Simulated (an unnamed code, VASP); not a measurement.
BaMg3S4 in VASP and in the unnamed code

POSCAR

```
BaMg3S4
1.0
    5.6695810014      0.0000000000      0.0000000000
    0.0000000000      5.6695810014      0.0000000000
    0.0000000000      0.0000000000      5.6695810014
Mg S Ba
3 4 1
Direct
    0.5000000000      0.0000000000      0.0000000000
    0.0000000000      0.5000000000      0.0000000000
    0.0000000000      0.0000000000      0.5000000000
    0.0000000000      0.5000000000      0.5000000000
    0.5000000000      0.0000000000      0.5000000000
    0.5000000000      0.5000000000      0.0000000000
    0.0000000000      0.0000000000      0.0000000000
    0.5000000000      0.5000000000      0.5000000000
```

INCAR.step1

```
SYSTEM = BaMg3S4
PREC = Accurate
ENCUT = 520
ISMEAR = 0
SIGMA = 0.01
LREAL = .False.
LASPH = .True.
NELM = 60
NBANDS = 30
GGA = PE
ALGO = Normal
EDIFF = 1E-4
LWAVE = .True.
LCHARG = .False.
```

The input INCAR.step2:

```
SYSTEM = BaMg3S4
PREC = Accurate
ENCUT = 520
EDIFF = 1E-6
ISMEAR = 0
SIGMA = 0.01
LREAL = .False.
LASPH = .True.
NELM = 60
ALGO = Normal
ISIF = 2
LWAVE = .False.
LCHARG = .True.
METAGGA = R2SCAN
LMIXTAU = .True.
LELF = .True.
LVHAR = .True.
NBANDS = 30
ISTART = 1
```

The input KPOINTS:

```
Automatic mesh
0
Gamma
  4 4 4
  0 0 0
```

Input for the unnamed code:

```yaml
crystal:
  lattice:
    - [5.6695810014, 0.0, 0.0]
    - [0.0, 5.6695810014, 0.0]
    - [0.0, 0.0, 5.6695810014]
  atoms:
    - { symbol: Mg, position: [0.5, 0.0, 0.0] }
    - { symbol: S, position: [0.0, 0.5, 0.5] }
    - { symbol: Mg, position: [0.0, 0.5, 0.0] }
    - { symbol: S, position: [0.5, 0.0, 0.5] }
    - { symbol: Mg, position: [0.0, 0.0, 0.5] }
    - { symbol: S, position: [0.5, 0.5, 0.0] }
    - { symbol: Ba, position: [0.5, 0.5, 0.5] }
    - { symbol: S, position: [0.0, 0.0, 0.0] }
kpoints:
  mp_grid: { grid: [4, 4, 4] }
hamiltonian:
  xc: r2scan
scf:
  occupations: { method: fixed }
  n_extra_bands: 6
output:
  forces: true
  stress: true
  eigenvalues: true
```

Alike in both runs: task single point; functional r2SCAN; k mesh 4 × 4 × 4; no spin polarisation.

```csv
,VASP,unnamed code
version,VASP 6.6.1,unnamed code
potentials or method,"VASP PAW PBE potentials, release 64 (Mg, S, Ba_sv)","plane waves, PAW"
plane-wave cutoff (eV),520,500
occupations,"gaussian, width 0.01 eV",fixed
valence electrons in the cell,40,64
```

```tsv
	VASP	unnamed code	unnamed code less VASP
gap on the k mesh at the Fermi level (eV)	1.76	1.84	+0.079
pressure (GPa)	0.5	0.0	-0.48
```

VASP's potentials were made for PBE, not for r2SCAN. VASP's potentials hold 40 valence electrons a cell and the unnamed code's 64, so a difference there can come from the potentials and not from the codes.

Spin-orbit coupling is off throughout.

Run times:

- unnamed code: 4.6 s of wall time on 2 threads of an Intel Xeon 6975P-C (Granite Rapids), started by `dft run input.yaml --threads 2 --pin off --max-ram 3686MiB --backend cpu --events-out ev --progress --plain --runs-dir out`.

Each time is that of a single run on a host shared with other jobs, which can slow it. A run may also have computed things that aren't shown. The unnamed code was a development build. These times show the scale of the cost.
